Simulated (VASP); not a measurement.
# Fe (P6_3/mmc) in VASP: a series of runs, part 2 of 3

VASP 6.6.1.

## 3. Single point, LDA (8.79 Å³/atom)

This run uses another cell than the first one, of 8.79 Å³/atom.

INCAR reads:

```
PREC     = Accurate       # precision mode
ENCUT    = 520            # plane-wave cutoff, eV
EDIFF    = 1E-6           # SCF threshold, eV
ISMEAR   = -1             # smearing method
SIGMA    = 0.1            # smearing width, eV
LREAL    = False          # projectors in reciprocal space
LASPH    = True           # aspherical terms in the spheres
NELM     = 100            # most SCF steps
ALGO     = Normal         # electronic algorithm
ISIF     = 2              # what is computed and relaxed
LWAVE    = False          # write WAVECAR
LCHARG   = False          # write CHGCAR
NBANDS   = 15             # bands
```

KPOINTS reads:

```
regular mesh
0
Gamma
  17 17 9
```

POSCAR reads:

```
Fe
1.0
    2.3421010122      0.0000000000      0.0000000000
   -1.1710505061      2.0283189747      0.0000000000
    0.0000000000      0.0000000000      3.7014130344
Fe
2
Direct
    0.3333333333      0.6666666667      0.2500000000
    0.6666666667      0.3333333333      0.7500000000
```

Potentials or basis: VASP PAW LDA potentials, release 64 (Fe).

The run is started by

```bash
> cat potpaw_LDA.64/Fe/POTCAR > POTCAR
> mpirun -np 1 vasp_std > vasp.out
```

OUTCAR:

```text
PREC = Accurate
   ENCUT = 520
   EDIFF = 1E-6
   ISMEAR = -1
   LREAL = False
   LASPH = True
   NELM = 100
   ISIF = 2

 ion  position               nearest neighbor table
   1  0.333  0.667  0.250-   2 2.29   2 2.29   2 2.29   2 2.29   2 2.29   2 2.29
   2  0.667  0.333  0.750-   1 2.29   1 2.29   1 2.29   1 2.29   1 2.29   1 2.29

  LATTYP: Found a hexagonal cell.
 ALAT       =     2.3421010122
 C/A-ratio  =     1.5803814674

  Lattice vectors:

 A1 = (   2.3421010122,   0.0000000000,   0.0000000000)
 A2 = (  -1.1710505061,   2.0283189747,   0.0000000000)
 A3 = (   0.0000000000,   0.0000000000,   3.7014130344)

Analysis of symmetry for initial positions (statically):
=====================================================================
 Subroutine PRICEL returns:
 Original cell was already a primitive cell.

 Routine SETGRP: Setting up the symmetry group for a
 hexagonal supercell.

 Subroutine GETGRP returns: Found 24 space group operations
 (whereof 12 operations were pure point group operations)
 out of a pool of 24 trial point group operations.

[... 177 lines left out ...]
      5       6.7012      2.00000
      6       7.1240      2.00000
      7       7.1240      2.00000
      8       7.5553      1.99995
      9       7.5553      1.99995
     10       9.3266      0.00158
     11       9.4991      0.00028
     12       9.4991      0.00028
     13      19.0383      0.00000
     14      31.7663      0.00000
[... 401 lines left out ...]
      2       4.1697      2.00000
      3       4.5411      2.00000
      4       4.7090      2.00000
      5       6.2511      2.00000
      6       6.7463      2.00000
      7       7.2542      2.00000
      8       8.0153      1.99490
      9       8.7445      0.42037
     10       9.4220      0.00061
     11       9.7720      0.00002
     12      17.0992      0.00000
     13      19.3091      0.00000
     14      23.6689      0.00000
     15      24.6757      0.00000

 [... further k-points ...]

------------------------ aborting loop because EDIFF is reached ----------------------------------------

  FORCE on cell =-STRESS in cart. coord.  units (eV):
  Direction    XX          YY          ZZ          XY          YZ          ZX
  --------------------------------------------------------------------------------------
  -------------------------------------------------------------------------------------
  Total        3.7533591      3.7533591      3.8959038      0.0000000      0.0000000      0.0000000
  in kB      341.9961923    341.9961922    354.9844904      0.0000000      0.0000000      0.0000000
  external PRESSURE =     346.3256250 kB  Pullay stress =       0.0000000 kB

 VOLUME and BASIS-vectors are now :
 -----------------------------------------------------------------------------
  energy-cutoff  :      520.00
  volume of cell :       17.58
      direct lattice vectors                 reciprocal lattice vectors
     2.342101012  0.000000000  0.000000000     0.426967067  0.246509551  0.000000000
    -1.171050506  2.028318975  0.000000000     0.000000000  0.493019102  0.000000000
     0.000000000  0.000000000  3.701413034     0.000000000  0.000000000  0.270167093

 POSITION                                       TOTAL-FORCE (eV/Angst)
 -----------------------------------------------------------------------------------
     -0.00000      1.35221      0.92535         0.000000     -0.000000      0.000000
      1.17105      0.67611      2.77606        -0.000000      0.000000      0.000000
 -----------------------------------------------------------------------------------
    total drift:                                0.000000     -0.000000     -0.000000

  FREE ENERGIE OF THE ION-ELECTRON SYSTEM (eV)
  ---------------------------------------------------
  free  energy   TOTEN  =       -18.7103479902 eV

  energy  without entropy=      -18.6411510717  energy(sigma->0) =      -18.67574953
```

OSZICAR:

```text
N       E                     dE             d eps       ncg     rms          rms(c)
DAV:   1     0.752426507776E+02    0.75243E+02   -0.72904E+03  5134   0.153E+03
DAV:   2    -0.194594800313E+02   -0.94702E+02   -0.84345E+02  4950   0.251E+02
DAV:   3    -0.216726677996E+02   -0.22132E+01   -0.21269E+01  5951   0.560E+01
DAV:   4    -0.216874796446E+02   -0.14812E-01   -0.14809E-01  5986   0.401E+00
DAV:   5    -0.216876936051E+02   -0.21396E-03   -0.21396E-03  6077   0.476E-01    0.209E+01
DAV:   6    -0.188943066668E+02    0.27934E+01   -0.94765E+00  5650   0.720E+01    0.133E+00
DAV:   7    -0.187622784931E+02    0.13203E+00   -0.47011E-01  6028   0.139E+01    0.151E+00
DAV:   8    -0.187206200240E+02    0.41658E-01   -0.37511E-03  7808   0.894E-01    0.634E-01
DAV:   9    -0.187103257670E+02    0.10294E-01   -0.21475E-03  6990   0.585E-01    0.644E-02
DAV:  10    -0.187103515628E+02   -0.25796E-04   -0.78414E-05  6704   0.121E-01    0.226E-02
DAV:  11    -0.187103479397E+02    0.36231E-05   -0.14468E-06  5134   0.255E-02    0.482E-03
DAV:  12    -0.187103479902E+02   -0.50451E-07   -0.25537E-07  3246   0.665E-03
   1 F= -.18710348E+02 E0= -.18675750E+02  d E =-.691969E-01
```

It took 49 s on 1 thread of Intel Xeon 8259CL, shared host; peak memory 0.15 GiB.

What came out:

| Item | Value |
| --- | --- |
| Free energy | -18.7103 eV |
| Pressure | 34.6 GPa |
| Band gap on the k mesh | zero (bands 8 and 9 overlap by 2.36 eV) |

Stress tensor (GPa, compression positive):
```
34.20  0.00  0.00
 0.00 34.20  0.00
 0.00  0.00 35.50
```

Levels at points of the mesh, in eV from the Fermi level:
```
           k point  band 6  band 7  band 8  band 9  band 10  band 11
(0.00, 0.00, 0.00)   -1.49   -1.49   -1.06   -1.06     0.71     0.89
```

Caveat: the cell stands under pressure; the run has no spin polarisation. Spin polarisation is off, so any magnetic state and its effect on volume and gap are missing.

## 4. Single point, LDA (9.17 Å³/atom)

This run uses another cell than the first one, of 9.17 Å³/atom.

INCAR reads:

```
PREC = Accurate
ENCUT = 520
EDIFF = 1E-7
ISMEAR = -1
SIGMA = 0.1
LREAL = F
LASPH = T
NELM = 60
ALGO = Normal
ISIF = 2
LWAVE = F
LCHARG = F
NBANDS = 15
```

KPOINTS reads:

```
Automatic mesh
0
Gamma
  17 17 9
```

POSCAR reads:

```
Fe
1.0
    2.3755641191      0.0000000000      0.0000000000
   -1.1877820596      2.0572988754      0.0000000000
    0.0000000000      0.0000000000      3.7542975085
Fe
2
Direct
    0.3333333333      0.6666666667      0.2500000000
    0.6666666667      0.3333333333      0.7500000000
```

Potentials or basis: VASP PAW LDA potentials, release 64 (Fe).

The run is started by

```bash
> cat potpaw_LDA.64/Fe/POTCAR > POTCAR
> mpirun -np 1 vasp_std > vasp.out
```

OUTCAR:

```text
PREC = Accurate
   ENCUT = 520
   EDIFF = 1E-7
   ISMEAR = -1
   LREAL = F
   LASPH = T
   NELM = 60
   ISIF = 2

 ion  position               nearest neighbor table
   1  0.333  0.667  0.250-   2 2.32   2 2.32   2 2.32   2 2.32   2 2.32   2 2.32
   2  0.667  0.333  0.750-   1 2.32   1 2.32   1 2.32   1 2.32   1 2.32   1 2.32

  LATTYP: Found a hexagonal cell.
 ALAT       =     2.3755641191
 C/A-ratio  =     1.5803814674

  Lattice vectors:

 A1 = (   2.3755641191,   0.0000000000,   0.0000000000)
 A2 = (  -1.1877820596,   2.0572988754,   0.0000000000)
 A3 = (   0.0000000000,   0.0000000000,   3.7542975085)

Analysis of symmetry for initial positions (statically):
=====================================================================
 Subroutine PRICEL returns:
 Original cell was already a primitive cell.

 Routine SETGRP: Setting up the symmetry group for a
 hexagonal supercell.

 Subroutine GETGRP returns: Found 24 space group operations
 (whereof 12 operations were pure point group operations)
 out of a pool of 24 trial point group operations.

The static configuration has the point symmetry D_3d.
 The point group associated with its full space group is D_6h.

Analysis of symmetry for dynamics (positions and initial velocities):
=====================================================================
 Subroutine PRICEL returns:
 Original cell was already a primitive cell.

 Routine SETGRP: Setting up the symmetry group for a
 hexagonal supercell.

 Subroutine GETGRP returns: Found 24 space group operations
 (whereof 12 operations were pure point group operations)
 out of a pool of 24 trial point group operations.

The dynamic configuration has the point symmetry D_3d.
 The point group associated with its full space group is D_6h.

 Subroutine INISYM returns: Found 24 space group operations
 (whereof 12 operations are pure point group operations),
 and found     1 'primitive' translations

----------------------------------------------------------------------------------------

                                     Primitive cell

[... 121 lines left out ...]
 non-spin polarized calculation
  energy-cutoff  :      520.00
  volume of cell :       18.35
 maximum number of plane-waves:       512
 NGX is ok and might be reduce to    18
   NGX =  9   NGY =  9   NGZ = 13

 number of electron      16.0000000 magnetization

 Free energy of the ion-electron system (eV)
  ---------------------------------------------------
  ext. energy  EPLUGINS =         0.00000000
  ---------------------------------------------------
  free energy    TOTEN  =       -18.82763457 eV

  energy without entropy =      -18.75380967  energy(sigma->0) =      -18.79072212

 E-fermi :   8.0473     XC(G=0): -14.6928

 val. band max:        8.0441573719   @ k =   0.2941   0.1176   0.2222
 cond. band min:       8.0477137535   @ k =   0.2941   0.0000   0.0000
 fundamental gap:      0.0035563816
 Fermi energy:         8.0472924373

 k-point     1 :       0.0000    0.0000    0.0000
  band No.  band energies     occupation
      1      -1.4244      2.00000
      2       2.4319      2.00000
      3       6.0986      2.00000
      4       6.0986      2.00000
      5       6.2538      2.00000
      6       6.6515      2.00000
      7       6.6515      2.00000
      8       7.0555      1.99990
      9       7.0555      1.99990
     10       8.7206      0.00238
     11       8.8835      0.00047
     12       8.8835      0.00047
     13      17.9744      0.00000
     14      30.8728      0.00000
[... 401 lines left out ...]
      2       3.8487      2.00000
      3       4.2093      2.00000
      4       4.3801      2.00000
      5       5.8323      2.00000
      6       6.2920      2.00000
      7       6.7648      1.99999
      8       7.4892      1.99249
      9       8.1746      0.43730
     10       8.8042      0.00103
     11       9.1370      0.00004
     12      16.1897      0.00000
     13      18.3026      0.00000
     14      22.6138      0.00000
     15      23.5245      0.00000

 [... further k-points ...]

------------------------ aborting loop because EDIFF is reached ----------------------------------------

  FORCE on cell =-STRESS in cart. coord.  units (eV):
  Direction    XX          YY          ZZ          XY          YZ          ZX
  --------------------------------------------------------------------------------------
  -------------------------------------------------------------------------------------
  Total        1.7219547      1.7219547      1.7883657     -0.0000000      0.0000000      0.0000000
  in kB      150.3624786    150.3624786    156.1615417     -0.0000000      0.0000000      0.0000000
  external PRESSURE =     152.2954996 kB  Pullay stress =       0.0000000 kB

 VOLUME and BASIS-vectors are now :
 -----------------------------------------------------------------------------
  energy-cutoff  :      520.00
  volume of cell :       18.35
      direct lattice vectors                 reciprocal lattice vectors
     2.375564119  0.000000000  0.000000000     0.420952645  0.243037123  0.000000000
    -1.187782060  2.057298875  0.000000000     0.000000000  0.486074246  0.000000000
     0.000000000  0.000000000  3.754297509     0.000000000  0.000000000  0.266361416

 POSITION                                       TOTAL-FORCE (eV/Angst)
 -----------------------------------------------------------------------------------
     -0.00000      1.37153      0.93857        -0.000000      0.000000      0.000000
      1.18778      0.68577      2.81572         0.000000     -0.000000      0.000000
 -----------------------------------------------------------------------------------
    total drift:                                0.000000     -0.000000     -0.000000

  FREE ENERGIE OF THE ION-ELECTRON SYSTEM (eV)
  ---------------------------------------------------
  free  energy   TOTEN  =       -18.8276345671 eV

  energy  without entropy=      -18.7538096669  energy(sigma->0) =      -18.79072212
```

OSZICAR:

```text
N       E                     dE             d eps       ncg     rms          rms(c)
DAV:   1     0.748937208428E+02    0.74894E+02   -0.72351E+03  5150   0.151E+03
DAV:   2    -0.197188012606E+02   -0.94613E+02   -0.84518E+02  4950   0.249E+02
DAV:   3    -0.219077498819E+02   -0.21889E+01   -0.20977E+01  6014   0.556E+01
DAV:   4    -0.219226034907E+02   -0.14854E-01   -0.14851E-01  5888   0.398E+00
DAV:   5    -0.219228193858E+02   -0.21590E-03   -0.21589E-03  6133   0.471E-01    0.198E+01
DAV:   6    -0.190271671743E+02    0.28957E+01   -0.10670E+01  5594   0.754E+01    0.164E+00
DAV:   7    -0.188770917394E+02    0.15008E+00   -0.61861E-01  5895   0.162E+01    0.129E+00
DAV:   8    -0.188405406816E+02    0.36551E-01   -0.39855E-03  7856   0.965E-01    0.603E-01
DAV:   9    -0.188275994482E+02    0.12941E-01   -0.23083E-03  7375   0.611E-01    0.657E-02
DAV:  10    -0.188276502629E+02   -0.50815E-04   -0.10859E-04  6937   0.169E-01    0.341E-02
DAV:  11    -0.188276345244E+02    0.15739E-04   -0.54817E-06  7197   0.532E-02    0.372E-03
DAV:  12    -0.188276345671E+02   -0.42675E-07   -0.26576E-07  5291   0.570E-03
   1 F= -.18827635E+02 E0= -.18790722E+02  d E =-.738249E-01
```

stdout:

```text
POSCAR found type information on POSCAR Fe
 POSCAR found :  1 types and       2 ions
 scaLAPACK will be used
 LDA part: xc-table for (Slater(with rela. corr.)+CA(PZ))
 , standard interpolation
 POSCAR, INCAR and KPOINTS ok, starting setup
 FFT: planning ... GRIDC
 FFT: planning ... GRID_SOFT
 FFT: planning ... GRID
 WAVECAR not read
 entering main loop
```

It took 52 s on 1 thread of Intel Xeon 8259CL, shared host; peak memory 0.15 GiB.

Results:

| Property | Result |
| --- | --- |
| Free energy | -18.8276 eV |
| Pressure | 15.2 GPa |
| Band gap on the k mesh | zero (bands 8 and 9 overlap by 2.21 eV) |

Stress tensor (GPa, compression positive):
```
15.04  0.00  0.00
 0.00 15.04  0.00
 0.00  0.00 15.62
```

Levels at points of the mesh, in eV from the Fermi level:
```
           k point  band 4  band 5  band 6  band 7  band 8  band 9  band 10  band 11  band 12  band 13
(0.00, 0.00, 0.00)   -1.95   -1.79   -1.40   -1.40   -0.99   -0.99     0.67     0.84     0.84     9.93
```

Caveat: the cell stands under pressure; the run has no spin polarisation.

(Part 2 of 3 ends here.)
